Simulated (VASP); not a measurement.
ScInTeSe: single point with PBE

ScInTeSe:

```
CELL_PARAMETERS angstrom
4.10228 0.00000 0.00000
-2.05114 3.55268 0.00000
0.00000 0.00000 7.95569
ATOMIC_POSITIONS crystal
Sc 0.00000 0.00000 0.99151
In 0.00000 0.00000 0.50895
Te 0.33333 0.66667 0.21517
Se 0.66667 0.33333 0.81936
```

| Item | Value |
| --- | --- |
| Program | VASP 6.6.1 |
| Task | single point |
| Functional | PBE |
| Potentials or basis | VASP PAW PBE potentials, release 64 (Sc_sv, In_d, Te, Se) |
| Cutoff | 520 eV |
| k mesh | 4 × 4 × 2 |
| Occupations | gaussian, width 0.15 eV |
| Spin | no spin polarisation |
| Dipole correction | no |
| Further INCAR settings | ALGO = Normal; EDIFF = 1e-06; NBANDS = 26 |

* Pressure: 0.1 GPa
* Largest force: 0.020 eV/Å
* Band gap on the k mesh: zero (bands 18 and 19 overlap by 0.55 eV)

Forces on the atoms (eV/Å):
```
Sc   0.000  0.000  0.013
In   0.000  0.000 -0.014
Te   0.000  0.000  0.020
Se   0.000  0.000 -0.019
```

Levels at points of the mesh, in eV from the Fermi level:
```
           k point  band 14  band 15  band 16  band 17  band 18  band 19  band 20  band 21  band 22  band 23
(0.00, 0.00, 0.00)    -2.37    -2.10    -1.78    -0.39    -0.39     1.15     1.15     1.48     3.13     3.13
(0.50, 0.00, 0.00)    -3.53    -3.10    -2.40    -1.64    -1.17     0.79     1.57     1.87     1.89     2.88
(0.00, 0.00, 0.50)    -2.38    -2.38    -0.35    -0.35     0.60     1.13     1.13     1.47     2.54     3.06
(0.50, 0.00, 0.50)    -2.90    -2.44    -2.17    -1.83    -1.56     0.05     1.41     1.86     1.92     2.42
```

Run time: 33 s on 1 thread of Intel(R) Xeon(R) Platinum 8259CL CPU @ 2.50GHz (Skylake/Cascade Lake), on a shared host, peak memory 0.25 GiB.

Caveat: the k points lie up to 0.44 Å⁻¹ apart, too coarse for converged energies and pressures of a metal; spin-orbit coupling is left out, which moves the levels of the heavy elements.
